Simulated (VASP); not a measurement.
Set up this calculation in VASP 6.6.1, as the native input.

```
Task                   : single point
Functional             : PBE
Potentials or basis    : VASP PAW PBE potentials, release 64 (Gd)
Cutoff                 : 600 eV
k mesh                 : 11 × 11 × 11
Occupations            : fermi-dirac, width 0.08 eV
Spin                   : non-collinear spin, typed start, spin-orbit coupling
Starting moments       : [[0.0, 0.0, 7.0]] μB
Dipole correction      : no
Further INCAR settings : ALGO = Normal; EDIFF = 1e-06; NBANDS = 29
```

The structure of Gd lies in POSCAR:

```
Gd
1.0
   -2.0250000000      2.0250000000      2.0250000000
    2.0250000000     -2.0250000000      2.0250000000
    2.0250000000      2.0250000000     -2.0250000000
Gd
1
Direct
    0.0000000000      0.0000000000      0.0000000000
```

This isn't the form of Gd at room conditions, which is hcp.

These files were run (other wordings do the same):

INCAR

```
SYSTEM = Gd
  PREC = Accurate
  ENCUT = 600
  EDIFF = 1E-6
  ISMEAR = -1
  SIGMA = 0.08
  LREAL = .FALSE.
  LASPH = .TRUE.
  NELM = 200
  ALGO = Normal
  ISIF = 2
  LWAVE = .FALSE.
  LCHARG = .FALSE.
  MAGMOM = 0 0 7
  LORBIT = 11
  LSORBIT = .TRUE.
  GGA_COMPAT = .FALSE.
  LORBMOM = .TRUE.
  LMAXMIX = 6
  GGA = PE
  NBANDS = 29
```

KPOINTS

```
Automatic mesh
0
G
  11 11 11
  0 0 0
```

Potentials or basis: VASP PAW PBE potentials, release 64 (Gd).

Launch:

```bash
$ cat potpaw_PBE.64/Gd/POTCAR > POTCAR
$ mpirun -np 1 vasp_ncl > vasp.out
```

Results of the run:

The pressure is 0.7 GPa, the net moment is 7.55 μB per cell and the valence electrons inside the program's atomic spheres are Gd 15.23.

It took 14 min on 1 thread of Oxide Virtual Turin-like Processor, with other jobs on the host, peak memory 0.46 GiB.
